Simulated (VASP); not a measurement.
Here is a VASP 6.6.1 calculation.

Contents of INCAR:

```
  PREC = Accurate
  ENCUT = 600
  EDIFF = 1E-6
  ISMEAR = 0
  SIGMA = 0.02
  LREAL = False
  LASPH = True
  NELM = 120
  ALGO = Normal
  ISIF = 2
  LWAVE = False
  LCHARG = True
  GGA = CA
  LELF = True
  LVHAR = True
  NBANDS = 21
  GGA_COMPAT = False
```

Contents of KPOINTS:

```
Automatic mesh
0
Gamma
  6 6 6
```

The input POSCAR:

```
PbF2
1.0
    0.0000000000      2.9057103635      2.9057103635
    2.9057103635      0.0000000000      2.9057103635
    2.9057103635      2.9057103635      0.0000000000
Pb F
1 2
Direct
    0.0000000000      0.0000000000      0.0000000000
    0.7500000000      0.7500000000      0.7500000000
    0.2500000000      0.2500000000      0.2500000000
```

Potentials or basis: VASP PAW LDA potentials, release 64 (Pb_d, F).

The run is started by

```console
$ cat potpaw_LDA.64/Pb_d/POTCAR potpaw_LDA.64/F/POTCAR > POTCAR
$ mpirun -np 1 vasp_std > vasp.out
```

Problem. Estimate the band gap on the k mesh.

Solution. 4.24 eV (least direct gap 4.37 eV).

Problem. Predict the pressure.

Solution. 0.0 GPa.

Caveat: spin-orbit coupling is left out, which moves the levels of the heavy elements. A k mesh can miss the band edges.

Cost: the LDA single point behind this (3 atoms in its input) needed 15 s on one MPI rank of Intel Xeon 8481C. The host was shared, so the time is rough.
